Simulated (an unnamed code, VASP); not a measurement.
RuS: VASP beside the unnamed code

```
Ru S
1.0
     0.00000    2.46486    2.46486
     2.46486    0.00000    2.46486
     2.46486    2.46486    0.00000
Ru S
1 1
Direct
  0.50000 0.50000 0.50000
  0.00000 0.00000 0.00000
```

Alike in both runs: task single point; functional r2SCAN; k mesh 12 × 12 × 12; occupations gaussian, width 0.05 eV; no spin polarisation.

```csv
,VASP,unnamed code
version,VASP 6.6.1,unnamed code
potentials or method,"VASP PAW PBE potentials, release 64 (Ru_pv, S)","scalar-relativistic, plane waves, PAW"
plane-wave cutoff (eV),520,500
valence electrons in the cell,20,22
```

VASP gave:

| Item | Value |
| --- | --- |
| gap on the k mesh at the Fermi level (eV) | none |
| pressure (GPa) | -3.0 |

Task: Which values does the unnamed code return?

Result: gap on the k mesh at the Fermi level (eV): none; pressure (GPa): -3.2.

VASP's potentials were made for PBE, not for r2SCAN. A gap of «none» marks a metal or a gap that the smearing closes. VASP's potentials hold 20 valence electrons a cell and the unnamed code's 22, so a difference there can come from the potentials and not from the codes.

Run times:

|  | VASP | unnamed code |
| --- | --- | --- |
| wall time | not given | 2.3 s |
| run on | 1 core | 2 threads |
| processor | Intel Xeon Platinum 8259CL (Skylake/Cascade Lake) | Arm Neoverse V2 |
| launch command | `mpirun -np 1 vasp_std > vasp.out` | `dft run input.yaml --threads 2 --pin off --max-ram 2662MiB --backend cpu --events-out ev --progress --plain --runs-dir out` |

Each time is that of a single run on a shared host, so it is rough. A time includes anything else that the run computed. The unnamed code was a development build. These times show the scale of the cost.
